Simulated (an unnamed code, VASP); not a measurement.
# HfSi3B2: VASP beside the unnamed code

Contents of INCAR:

```
PREC = Accurate ; ENCUT = 600
EDIFF = 1E-6 ; ISMEAR = 0
SIGMA = 0.1 ; LREAL = F
LASPH = T ; NELM = 80
ALGO = Normal ; ISIF = 3
LWAVE = F ; LCHARG = F
GGA = PE ; IBRION = 2
NSW = 90 ; EDIFFG = -0.04
```

KPOINTS

```
Automatic mesh
0
Gamma
  6 6 6
```

The input POSCAR:

```
HfSi3B2
1.0
    5.2388273983      0.0000000000      0.0000000000
   -2.6194136991      4.5369576129      0.0000000000
    0.0000000000      0.0000000000      3.1900156836
Hf Si B
1 3 2
Direct
    0.0000000000      0.0000000000      0.0000000000
    0.5000000000      0.0000000000      0.5000000000
    0.5000000000      0.5000000000      0.5000000000
    0.0000000000      0.5000000000      0.5000000000
    0.3333333333      0.6666666667      0.0000000000
    0.6666666667      0.3333333333      0.0000000000
```

Input for the unnamed code:

```yaml
crystal:
  lattice:
    - [5.2388273983, 0.0, 0.0]
    - [-2.6194136991, 4.5369576129, 0.0]
    - [0.0, 0.0, 3.1900156836]
  atoms:
    - { symbol: Hf, position: [0.0, 0.0, 0.0] }
    - { symbol: Si, position: [0.5, 0.0, 0.5] }
    - { symbol: Si, position: [0.5, 0.5, 0.5] }
    - { symbol: Si, position: [0.0, 0.5, 0.5] }
    - { symbol: B, position: [0.3333333333, 0.6666666667, 0.0] }
    - { symbol: B, position: [0.6666666667, 0.3333333333, 0.0] }
basis:
  ecutwfc: 420
kpoints:
  mp_grid: { grid: [6, 6, 6] }
hamiltonian:
  xc: pbe
scf:
  occupations: { method: gaussian, width: 0.1 }
  lower_state_search: "off"
output:
  forces: true
  stress: true
  eigenvalues: true
relax:
  adjacent_minimum: "off"
  f_tol: 0.04
  max_steps: 70
  cell: { stress_tol: 0.4 }
```

Alike in both runs: task relaxation of cell and atoms; functional PBE; k mesh 6 × 6 × 6; occupations gaussian, width 0.1 eV; no spin polarisation.

```csv
,VASP,unnamed code
version,VASP 6.6.1,unnamed code
potentials or method,"VASP PAW PBE potentials, release 64 (Hf_pv, Si, B)","scalar-relativistic, plane waves, PAW"
plane-wave cutoff (eV),600,420
valence electrons in the cell,28,44
```

```tsv
	VASP	unnamed code	unnamed code less VASP
gap on the k mesh at the Fermi level, each at its own relaxed structure (eV)	none	none	-
relaxed volume (Å³/atom)	11.69	11.74	+0.043
relaxed length of the cell vector where the two differ most in proportion (Å)	3.163	3.168	+0.0054
```

A gap of «none» marks a metal or a gap that the smearing closes. VASP's potentials hold 28 valence electrons a cell and the unnamed code's 44, so a difference there can come from the potentials and not from the codes.

Neither program's run includes spin-orbit coupling.

Time and hardware:

- unnamed code: 21 s of wall time on 1 thread of an Arm Neoverse V2, started by `dft run input.yaml --threads 1 --pin off --max-ram 2560MiB --backend cpu --events-out ev --progress --plain --runs-dir out`.

Each run was timed once on a shared host, so it is rough. The unnamed code's time covers its whole relaxation, of 5 steps. The unnamed code was a development build. These times show the scale of the cost.
